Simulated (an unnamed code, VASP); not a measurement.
## MgI2 in VASP and in the unnamed code

```
CELL_PARAMETERS angstrom
4.13073 0.00000 0.00000
-2.06536 3.57731 0.00000
0.00000 0.00000 6.70824
ATOMIC_POSITIONS crystal
Mg 0.00000 0.00000 0.00000
I 0.33333 0.66667 0.75290
I 0.66667 0.33333 0.24710
```

Change from the starting cell: strain along c alone, the other axes held, atoms relaxed: -4.5 %.

Alike in both runs: functional PBEsol; k mesh 6 × 6 × 4; occupations gaussian, width 0.02 eV; no spin polarisation.

The unnamed code relaxed the structure, and its values are those at the end. VASP's run is a single point on that final structure, the one shown.

|  | VASP | unnamed code |
| --- | --- | --- |
| version | VASP 6.6.1 | unnamed code |
| potentials or method | VASP PAW PBE potentials, release 64 (Mg, I) | scalar-relativistic, plane waves, PAW |
| plane-wave cutoff (eV) | 520 | 420 |
| valence electrons in the cell | 16 | 44 |

VASP gave:

| Property | Result |
| --- | --- |
| gap on the k mesh at the Fermi level (eV) | 3.36 |
| least direct gap on the mesh (eV) | 3.54 |
| pressure (GPa) | 0.3 |

Problem. What did the unnamed code give for the same quantities?

Solution. gap on the k mesh at the Fermi level (eV): 3.38; least direct gap on the mesh (eV): 3.55; pressure (GPa): 0.4.

VASP's potentials were made for PBE, not for PBEsol. The functional is the same, so the differences come from potentials, cutoffs and numerics. VASP's potentials hold 16 valence electrons a cell and the unnamed code's 44, so a difference there can come from the potentials and not from the codes. The unnamed code's warnings: stress scf threshold loose.

Spin-orbit coupling is off throughout.

Run times:

|  | VASP | unnamed code |
| --- | --- | --- |
| wall time | not given | 11 s |
| run on | 1 core | 1 thread |
| processor | AMD EPYC 9R45 (Zen 5) | Arm Neoverse V2 |
| launch command | `mpirun -np 1 vasp_std > vasp.out` | `dft run input.yaml --threads 1 --pin off --max-ram 2560MiB --backend cpu --events-out ev --progress --plain --runs-dir out` |

Each run was timed once on a host shared with other jobs, which can slow it. The unnamed code's time covers its whole relaxation, of 4 steps. The unnamed code was a development build. These times show the scale of the cost.
